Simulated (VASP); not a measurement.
Mn3Al:

```
Mn Al
1.0
     0.00000    2.85803    2.85803
     2.85803    0.00000    2.85803
     2.85803    2.85803    0.00000
Mn Al
3 1
Direct
  0.75000 0.75000 0.75000
  0.25000 0.25000 0.25000
  0.00000 0.00000 0.00000
  0.50000 0.50000 0.50000
```

Base run:

- Program: VASP 6.6.1
- Functional: LDA
- Potentials or basis: VASP PAW LDA potentials, release 64 (Mn_pv, Al)
- Cutoff: 500 eV
- k mesh: 6 × 6 × 6
- Occupations: fermi-dirac, width 0.1 eV
- Spin: collinear spin, ferromagnetic start
- Starting moments: [1.0, 1.0, 1.1, -0.01] μB
- Fixed moment: 2.9 μB

Its results: pressure -14.1 GPa; site moments Mn +0.92, +1.00 (each value once); Al -0.01 μB.

Q: The run is repeated on the same cell with these changes: fixed moment from 2.9 μB to 5.8 μB; moments at the start from [1.0, 1.0, 1.1, -0.01] to [2.29, 2.29, 1.57, -0.03]. What comes out?

A: Pressure -2.0 GPa; site moments Mn +2.10, +1.48 (each value once); Al -0.03 μB.

Caveats: the total moment is fixed, so each spin has its own Fermi level and the state may be an excited one; the cell stands under tension (at least some runs).

Timing: of two timed runs behind this (LDA single point; inputs of 4 atoms), the shorter took 72 s of wall time and the longer 75 s, on one MPI rank of AMD EPYC 7R43 (Zen 3). Launch command: `mpirun -np 1 vasp_std > vasp.out`. The hosts were shared with other jobs, which can slow a run.
